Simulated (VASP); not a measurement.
MnS:

```
Mn S
1.0
     0.00000    2.56930    2.56930
     2.56930    0.00000    2.56930
     2.56930    2.56930    0.00000
Mn S
1 1
Direct
  0.00000 0.00000 0.00000
  0.50000 0.50000 0.50000
```

Base run:

* Program: VASP 6.6.1
* Functional: PBE exchange alone
* Potentials or basis: VASP PAW PBE potentials, release 64 (Mn_pv, S)
* Cutoff: 520 eV
* k mesh: 9 × 9 × 9
* Occupations: fermi-dirac, width 0.05 eV
* Spin: collinear spin, ferromagnetic start
* Starting moments: [4.0, 0.0] μB

Its results: pressure 16.4 GPa; net moment 4.79 μB per cell; site moments Mn +4.33; S +0.10 μB.

The run is repeated on the same cell with these changes: functional from PBE exchange alone to RPBE; further incar settings from ALGO = Fast; EDIFF = 1e-06; NBANDS = 20 to ALGO = Normal; EDIFF = 1e-07; NBANDS = 20. What comes out?

Pressure 3.0 GPa; net moment 4.67 μB per cell; site moments Mn +4.23; S +0.10 μB.

Caveats: the cell stands under pressure; a cell with one magnetic atom can't hold antiferromagnetic order, which such compounds often take; the PAW data sets were made with another functional, which shifts forces and pressure a little (at least some runs).

Of two timed runs behind this (inputs of 2 atoms), the shorter needed 81 s of wall time and the longer 90 s, on one MPI rank of virtual AMD Turin. Of these: RPBE single point, 81 s. Launch command: `mpirun -np 1 vasp_std > vasp.out`. The hosts were shared with other jobs, which can slow a run.
